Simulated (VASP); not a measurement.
# LiSiSb (P1) in VASP: single point with r2SCAN

Aim: the single point of LiSiSb with r2SCAN.

Program: VASP 6.6.1. These are calculated values, not measurements. Logs are shortened: lines on timing, memory, paths and dates and some standing lists are left out, and cuts for length are marked.

### 1 The cell of the first run

The typed cell holds 3 atoms: a = 4.694 Å, b = 4.672 Å, c = 4.770 Å, α = 59.29°, β = 60.71°, γ = 59.25°.

### 2 Single point, r2SCAN

Contents of POSCAR:

```
LiSiSb
1.0
    0.0102480000      3.2991760000      3.3384690000
    3.3154210000      0.0579980000      3.2907190000
    3.4044050000      3.3404100000     -0.0309860000
Si Sb Li
1 1 1
Direct
    0.4875980000      0.4760070000      0.5140680000
    0.0098370000      0.9977230000      0.9972570000
    0.2434120000      0.2279630000      0.3044760000
```

Contents of INCAR.step1:

```
SYSTEM = LiSiSb
PREC = Accurate
ENCUT = 720
ISMEAR = 0
SIGMA = 0.1322
LREAL = .FALSE.
LASPH = .TRUE.
NELM = 120
NBANDS = 13
GGA = PE
ALGO = Normal
EDIFF = 1E-5
LWAVE = .TRUE.
LCHARG = .FALSE.
GGA_COMPAT = .FALSE.
```

Contents of INCAR.step2:

```
SYSTEM = LiSiSb
PREC = Accurate
ENCUT = 720
EDIFF = 1E-6
ISMEAR = 0
SIGMA = 0.1322
LREAL = .FALSE.
LASPH = .TRUE.
NELM = 120
ALGO = Normal
ISIF = 2
LWAVE = .FALSE.
LCHARG = .FALSE.
METAGGA = R2SCAN
LMIXTAU = .TRUE.
NBANDS = 13
ISTART = 1
GGA_COMPAT = .FALSE.
```

Contents of KPOINTS:

```
Automatic mesh
0
Gamma
  5 5 5
  0 0.5 0.5
```

Potentials or basis: VASP PAW PBE potentials, release 64 (Si, Sb, Li_sv).

On the command line:

```console
> cat potpaw_PBE.64/Si/POTCAR potpaw_PBE.64/Sb/POTCAR potpaw_PBE.64/Li_sv/POTCAR > POTCAR
> cp INCAR.step1 INCAR
> mpirun -np 1 vasp_std > vasp.out
> cp INCAR.step2 INCAR
> mpirun -np 1 vasp_std > vasp.out
```

OUTCAR:

```text
SYSTEM = LiSiSb
   PREC = Accurate
   ENCUT = 720
   EDIFF = 1E-6
   ISMEAR = 0
   LREAL = .FALSE.
   LASPH = .TRUE.
   NELM = 120
   ISIF = 2
   METAGGA = R2SCAN
   ISTART = 1

 ion  position               nearest neighbor table
   1  0.488  0.476  0.514-   3 2.71   3 2.84   2 3.18   2 3.28   2 3.31   2 3.35   2 3.37
   2  0.010  0.998  0.997-   3 2.70   3 2.91   3 2.96   3 2.98   1 3.18   1 3.28   1 3.31   1 3.35
                             1 3.37
   3  0.243  0.228  0.304-   2 2.70   1 2.71   1 2.84   2 2.91   2 2.96   2 2.98

  LATTYP: Found a triclinic cell.
 ALAT       =     8.1410579843
 B/A-ratio  =     0.5765365171
 C/A-ratio  =     0.8243122314
 COS(alpha) =     0.0042315933
 COS(beta)  =     0.4049768615
 COS(gamma) =     0.8699410997

  Lattice vectors:

 A1 = (  -3.3256690000,  -3.3571740000,  -6.6291880000)
 A2 = (  -0.0102480000,  -3.2991760000,  -3.3384690000)
 A3 = (  -6.7095780000,  -0.0992320000,   0.0787360000)

Analysis of symmetry for initial positions (statically):
=====================================================================
 Subroutine PRICEL returns:
 Original cell was already a primitive cell.

 Routine SETGRP: Setting up the symmetry group for a
 triclinic supercell.

 Subroutine GETGRP returns: Found  1 space group operations
 (whereof  1 operations were pure point group operations)
 out of a pool of  2 trial point group operations.

The static configuration has the point symmetry C_1 .

Analysis of symmetry for dynamics (positions and initial velocities):
=====================================================================
 Subroutine PRICEL returns:
 Original cell was already a primitive cell.

 Routine SETGRP: Setting up the symmetry group for a
 triclinic supercell.

 Subroutine GETGRP returns: Found  1 space group operations
 (whereof  1 operations were pure point group operations)
 out of a pool of  2 trial point group operations.

The dynamic configuration has the point symmetry C_1 .

 Subroutine INISYM returns: Found  1 space group operations
 (whereof  1 operations are pure point group operations),
 and found     1 'primitive' translations

----------------------------------------------------------------------------------------

                                     Primitive cell

  volume of cell :      73.5007

  direct lattice vectors                    reciprocal lattice vectors
     0.010248000  3.299176000  3.338469000    -0.149578915  0.153817300  0.147990752
     3.315421000  0.057998000  3.290719000     0.153115424 -0.154635609  0.152345570
     3.404405000  3.340410000 -0.030986000     0.145074041  0.150130736 -0.148809061

  length of vectors
     4.693617215  4.671639082  4.769619744     0.260643198  0.265642010  0.256378338

  position of ions in fractional coordinates (direct lattice)
     0.487598000  0.476007000  0.514068000
     0.009837000  0.997723000  0.997257000
     0.243412000  0.227963000  0.304476000

  ion indices of the primitive-cell ions
   primitive index   ion index
                 1           1
                 2           2
                 3           3

----------------------------------------------------------------------------------------

 KPOINTS: Automatic mesh

Automatic generation of k-mesh.
 Grid dimensions read from file:
 generate k-points for:    5    5    5

 Generating k-lattice:

  Cartesian coordinates                     Fractional coordinates (reciprocal lattice)
    -0.029915783  0.030763460  0.029598150     0.200000000  0.000000000 -0.000000000
     0.030623085 -0.030927122  0.030469114     0.000000000  0.200000000 -0.000000000
     0.029014808  0.030026147 -0.029761812     0.000000000  0.000000000  0.200000000

  Length of vectors
     0.052128640  0.053128402  0.051275668

  Shift w.r.t. Gamma in fractional coordinates (k-lattice)
     0.000000000  0.500000000  0.500000000

 Subroutine IBZKPT returns following result:
 ===========================================

 Found     63 irreducible k-points:

 Following reciprocal coordinates:
            Coordinates               Weight
 -0.000000  0.100000  0.100000      2.000000
  0.200000  0.100000  0.100000      2.000000
  0.400000  0.100000  0.100000      2.000000
 -0.400000  0.100000  0.100000      2.000000
 -0.200000  0.100000  0.100000      2.000000
  0.000000  0.300000  0.100000      2.000000
[... 16 lines left out ...]
  0.400000 -0.100000  0.100000      2.000000
 -0.400000 -0.100000  0.100000      2.000000
 [... further k-points ...]
   k-points           NKPTS =     63   k-points in BZ     NKDIM =     63   number of bands    NBANDS=     13
   number of dos      NEDOS =    301   number of ions     NIONS =      3
   total plane-waves  NPLWV =  74088
   dimension x,y,z NGX =    42 NGY =   42 NGZ =   42
   dimension x,y,z NGXF=    84 NGYF=   84 NGZF=   84
   ions per type =               1   1   1
   NGX,Y,Z   is equivalent  to a cutoff of  14.88, 14.95, 14.64 a.u.
   NGXF,Y,Z  is equivalent  to a cutoff of  29.75, 29.89, 29.28 a.u.
 SYSTEM =  LiSiSb
   PREC   = accura    normal or accurate (medium, high low for compatibility)
   ISTART =      1    job   : 0-new  1-cont  2-samecut
   ICHARG =      0    charge: 1-file 2-atom 10-const
   ISPIN  =      1    spin polarized calculation?
   LNONCOLLINEAR =      F non collinear calculations
   LSORBIT =      F    spin-orbit coupling
   LASPH  =      T    aspherical Exc in radial PAW
   ENCUT  =  720.0 eV  52.92 Ry    7.27 a.u.  10.27 10.22 10.44*2*pi/ulx,y,z
   NELM   =    120;   NELMIN=  2; NELMDL=  0     # of ELM steps
   EDIFF  = 0.1E-05   stopping-criterion for ELM
   LREAL  =      F    real-space projection
   EDIFFG = 0.1E-04   stopping-criterion for IOM
   NSW    =      0    number of steps for IOM
   IBRION =     -1    ionic relax: 0-MD 1-quasi-New 2-CG
   NFREE  =      0    steps in history (QN), initial steepest desc. (CG)
   ISIF   =      2    stress and relaxation
   ISYM   =      2    0-nonsym 1-usesym 2-fastsym
   POTIM  = 0.5000    time-step for ionic-motion
   TEBEG  =    0.0;   TEEND  =   0.0 temperature during run
   PSTRESS=    0.0 pullay stress
   NELECT =      12.0000    total number of electrons
   NUPDOWN=      -1.0000    fix difference up-down
   EMIN   =  10.00;   EMAX   =-10.00  energy-range for DOS
   EFERMI =   0.00;   METHOD = LEGACY
   ISMEAR =     0;   SIGMA  =   0.13  broadening in eV -4-tet -1-fermi 0-gaus
   EFERMI_NEDOS =   21; number of points for ismear=-14 and -15
   IALGO  =     38    algorithm
   IMIX   =      4    mixing-type and parameters
     AMIX     =   0.40;   BMIX     =  1.00
     AMIX_MAG =   1.60;   BMIX_MAG =  1.00
  volume/ion in A,a.u.               =      24.50       165.34
  Fermi-wavevector in a.u.,A,eV,Ry     =   0.894756  1.690845 10.892677  0.800589
  Thomas-Fermi vector in A             =   2.017002
   LORBIT       =      0    0 simple, 1 ext, 2 COOP (PROOUT), +10 PAW based schemes
   METAGGA = R2SCAN    functional components
   LHFCALC =     F    Hartree Fock is set to
   AEXX    =    0.0000 exact exchange contribution
   IVDW    =     0    specifies the selected vdW correction
   LEPSILON=     F    determine dielectric tensor
   LRPA    =     F    only Hartree local field effects (RPA)
 non-spin polarized calculation
 Gauss-broadening in eV      SIGMA  =   0.13
  energy-cutoff  :      720.00
  volume of cell :       73.50
 maximum number of plane-waves:      3243
 NGX is ok and might be reduce to    42
   NGX = 21   NGY = 21   NGZ = 21

 number of electron      11.9999999 magnetization

 Free energy of the ion-electron system (eV)
  ---------------------------------------------------
  ext. energy  EPLUGINS =         0.00000000
  ---------------------------------------------------
  free energy    TOTEN  =       -36.13729594 eV

  energy without entropy =      -36.13417499  energy(sigma->0) =      -36.13573547

 E-fermi :   4.1817     XC(G=0):  -9.2167

 val. band max:        4.1457448180   @ k =   0.4000   0.3000   0.3000
 cond. band min:       4.2009916264   @ k =  -0.0000  -0.3000   0.1000
 fundamental gap:      0.0552468084
 Fermi energy:         4.1817159132

 k-point     1 :      -0.0000    0.1000    0.1000
  band No.  band energies     occupation
      1     -43.6633      2.00000
      2      -6.5141      2.00000
      3      -0.7722      2.00000
      4       2.6423      2.00000
      5       2.6834      2.00000
      6       3.7054      2.00000
      7       5.2269      0.00000
      8       6.5782      0.00000
      9       6.7083      0.00000
     10       8.0912      0.00000
     11       8.8815      0.00000
     12       8.9760      0.00000
     13      10.7444      0.00000

 k-point     2 :       0.2000    0.1000    0.1000
  band No.  band energies     occupation
      1     -43.6633      2.00000
      2      -6.3993      2.00000
      3      -1.1786      2.00000
      4       2.5245      2.00000
      5       3.1836      2.00000
      6       3.4117      2.00000
      7       5.4988      0.00000
      8       5.8111      0.00000
      9       6.5712      0.00000
     10       8.4714      0.00000
     11       8.7193      0.00000
     12       9.3419      0.00000
     13      10.9742      0.00000

 k-point     3 :       0.4000    0.1000    0.1000
  band No.  band energies     occupation
      1     -43.6632      2.00000
      2      -5.6825      2.00000
      3      -2.7243      2.00000
      4       2.0738      2.00000
      5       3.4321      2.00000
      6       4.0230      1.91057
      7       4.3888      0.02673
      8       4.5394      0.00013
      9       6.2499      0.00000
     10       9.6003      0.00000
     11      10.2558      0.00000
     12      11.4349      0.00000
     13      13.0217      0.00000

 k-point     4 :      -0.4000    0.1000    0.1000
  band No.  band energies     occupation
      1     -43.6632      2.00000
      2      -5.1446      2.00000
      3      -3.5252      2.00000
      4       2.4034      2.00000
      5       2.8125      2.00000
      6       3.3087      2.00000
      7       4.7868      0.00000
      8       5.1357      0.00000
      9       5.4304      0.00000
     10      10.6268      0.00000
     11      11.5889      0.00000
     12      12.5432      0.00000
     13      12.6518      0.00000

 k-point     5 :      -0.2000    0.1000    0.1000
  band No.  band energies     occupation
      1     -43.6632      2.00000
      2      -5.9945      2.00000
      3      -2.0772      2.00000
      4       2.4108      2.00000
      5       2.7145      2.00000
      6       3.5600      2.00000
      7       4.6156      0.00000
      8       5.9507      0.00000
      9       6.2295      0.00000
     10       8.7046      0.00000
     11      10.0621      0.00000
     12      10.4894      0.00000
     13      12.6833      0.00000
[... 257 lines left out ...]
 k-point    22 :       0.2000   -0.1000    0.1000
  band No.  band energies     occupation
      1     -43.6632      2.00000
      2      -6.0667      2.00000
      3      -1.7895      2.00000
      4       1.9292      2.00000
      5       2.7549      2.00000
      6       3.6720      2.00000
      7       4.8096      0.00000
      8       5.6136      0.00000
      9       7.1967      0.00000
     10       8.1559      0.00000
     11       9.7525      0.00000
     12      10.7427      0.00000
     13      11.5693      0.00000

 k-point    23 :       0.4000   -0.1000    0.1000
  band No.  band energies     occupation
      1     -43.6632      2.00000
      2      -5.2567      2.00000
      3      -3.1567      2.00000
      4       1.6131      2.00000
      5       2.2553      2.00000
      6       3.4234      2.00000
      7       4.4741      0.00176
      8       5.8921      0.00000
      9       6.9910      0.00000
     10       9.2360      0.00000
     11      11.4880      0.00000
     12      12.3699      0.00000
     13      13.3635      0.00000

 k-point    24 :      -0.4000   -0.1000    0.1000
  band No.  band energies     occupation
      1     -43.6632      2.00000
      2      -5.3037      2.00000
      3      -3.1177      2.00000
      4       1.5085      2.00000
      5       2.3021      2.00000
      6       3.4643      2.00000
      7       4.5975      0.00001
      8       6.0453      0.00000
      9       6.9619      0.00000
     10       9.6809      0.00000
     11      11.4661      0.00000
     12      11.5871      0.00000
     13      12.8005      0.00000

 [... further k-points ...]

------------------------ aborting loop because EDIFF is reached ----------------------------------------

  FORCE on cell =-STRESS in cart. coord.  units (eV):
  Direction    XX          YY          ZZ          XY          YZ          ZX
  --------------------------------------------------------------------------------------
  -------------------------------------------------------------------------------------
  Total       -3.3390989     -2.9693324     -3.2987178     -0.0053024     -0.1186717      0.2146260
  in kB      -72.7861384    -64.7259172    -71.9059046     -0.1155823     -2.5868220      4.6784480
  external PRESSURE =     -69.8059867 kB  Pullay stress =       0.0000000 kB

 VOLUME and BASIS-vectors are now :
 -----------------------------------------------------------------------------
  energy-cutoff  :      720.00
  volume of cell :       73.50
      direct lattice vectors                 reciprocal lattice vectors
     0.010248000  3.299176000  3.338469000    -0.149578915  0.153817300  0.147990752
     3.315421000  0.057998000  3.290719000     0.153115424 -0.154635609  0.152345570
     3.404405000  3.340410000 -0.030986000     0.145074041  0.150130736 -0.148809061

 POSITION                                       TOTAL-FORCE (eV/Angst)
 -----------------------------------------------------------------------------------
      3.33326      3.35348      3.17831         0.086344      0.074731     -0.454780
      6.70304      3.42157      3.28517         0.235626      0.246027      0.347527
      1.79485      1.83336      1.55335        -0.321970     -0.320758      0.107253
 -----------------------------------------------------------------------------------
    total drift:                               -0.001385     -0.000532      0.021695

  FREE ENERGIE OF THE ION-ELECTRON SYSTEM (eV)
  ---------------------------------------------------
  free  energy   TOTEN  =       -36.1372959424 eV

  energy  without entropy=      -36.1341749884  energy(sigma->0) =      -36.13573547
```

Run time: 5.8 min. Hardware: 1 thread of Intel Xeon 8481C, shared host; peak memory 0.35 GiB.

Results:

```
Free energy            : -36.1373 eV
Pressure               : -7.0 GPa
Largest force          : 0.487 eV/Å
Band gap on the k mesh : 0.06 eV
```

Forces on the atoms (eV/Å):
```
Si   0.086  0.075 -0.455
Sb   0.236  0.246  0.348
Li  -0.322 -0.321  0.107
```

Stress tensor (GPa, compression positive):
```
-7.28 -0.01  0.47
-0.01 -6.47 -0.26
 0.47 -0.26 -7.19
```

Levels at points of the mesh, in eV from the valence-band top:
```
           k point  band 4  band 5  band 6  band 7  band 8  band 9
(0.00, 0.50, 0.50)   -4.25   -2.92   -2.84    2.82    4.08    4.48
```

Caveat: the cell stands under tension; semilocal functionals underestimate gaps, and a narrow one can read as zero; the PAW data sets were made with another functional, which shifts forces and pressure a little; spin-orbit coupling is left out, which moves the levels of the heavy elements; a shifted mesh leaves out Γ, where band edges can lie. A k mesh can miss the band edges.
